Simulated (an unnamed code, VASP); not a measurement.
Two plane-wave programs on Rh

```xyz
1
Lattice="0.0000 1.9010 1.9010 1.9010 0.0000 1.9010 1.9010 1.9010 0.0000" Properties=species:S:1:pos:R:3 pbc="T T T"
Rh    0.0000    0.0000    0.0000
```

Alike in both runs: task single point; functional RPBE; k mesh 23 × 23 × 23; occupations fermi-dirac, width 0.05 eV; collinear spin.

|  | VASP | unnamed code |
| --- | --- | --- |
| version | VASP 6.6.1 | unnamed code |
| potentials or method | VASP PAW PBE potentials, release 64 (Rh_pv) | plane waves (420 eV) with PAW, scalar-relativistic |
| plane-wave cutoff (eV) | 520 | 420 |
| valence electrons in the cell | 15 | 17 |

|  | VASP | unnamed code | unnamed code less VASP |
| --- | --- | --- | --- |
| pressure (GPa) | 10.9 | 10.8 | -0.16 |
| net moment per atom (μB) | 0.00 | 0.00 | 0.000 |

VASP's potentials were made for PBE, not for RPBE. VASP's potentials hold 15 valence electrons a cell and the unnamed code's 17, so a difference there can come from the potentials and not from the codes. The unnamed code's warnings: seeded moment not kept.
